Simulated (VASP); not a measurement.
**Al2O3: single point with PBEsol**

The system is Al2O3.

```xyz
5
Lattice="1.5431 0.8909 5.4549 -1.5431 0.8909 5.4549 0.0000 -1.7819 5.4549" Properties=species:S:1:pos:R:3 pbc="T T T"
Al    0.0000    0.0000   13.2073
Al    0.0000    0.0000    5.0197
O     0.0000    0.0000   15.9037
O     0.0000    0.0000    6.8384
O     0.0000    0.0000    3.1665
```

This cell differs from its parent crystal: ratio of the length along z to the lengths across it x 0.92, volume and fractional coordinates fixed.

| Item | Value |
| --- | --- |
| Program | VASP 6.6.1 |
| Task | single point |
| Functional | PBEsol |
| Potentials or basis | VASP PAW PBE potentials, release 64 (Al, O) |
| Cutoff | 600 eV |
| k mesh | 12 × 12 × 12 |
| Occupations | gaussian, width 0.05 eV |
| Spin | no spin polarisation |

```
Pressure               : 1.6 GPa
Largest force          : 0.628 eV/Å
Band gap on the k mesh : 3.85 eV
```

Forces on the atoms (eV/Å):
```
Al   0.000  0.000  0.344
Al   0.000  0.000 -0.291
O    0.000  0.000 -0.078
O    0.000  0.000  0.628
O    0.000  0.000 -0.603
```

Stress tensor (GPa, compression positive):
```
-7.28  0.00  0.00
 0.00 -7.28  0.00
 0.00  0.00 19.43
```

Levels at points of the mesh, in eV from the valence-band top:
```tsv
k point	band 10	band 11	band 12	band 13	band 14	band 15
(0.00, 0.00, 0.00)	-1.37	-1.37	0.00	3.85	7.32	7.70
(0.50, 0.00, 0.00)	-2.50	-1.19	-0.51	6.73	7.40	9.47
(0.50, 0.50, 0.00)	-2.19	-1.73	-0.99	6.29	7.92	8.87
(0.50, 0.50, 0.50)	-1.68	-1.52	-1.52	5.38	6.20	7.32
```

Run time: 12 min on 1 thread of AMD EPYC 7R13 (shared host), peak memory 0.38 GiB.

Caveat: the PAW data sets were made with another functional, which shifts forces and pressure a little. A k mesh can miss the band edges.
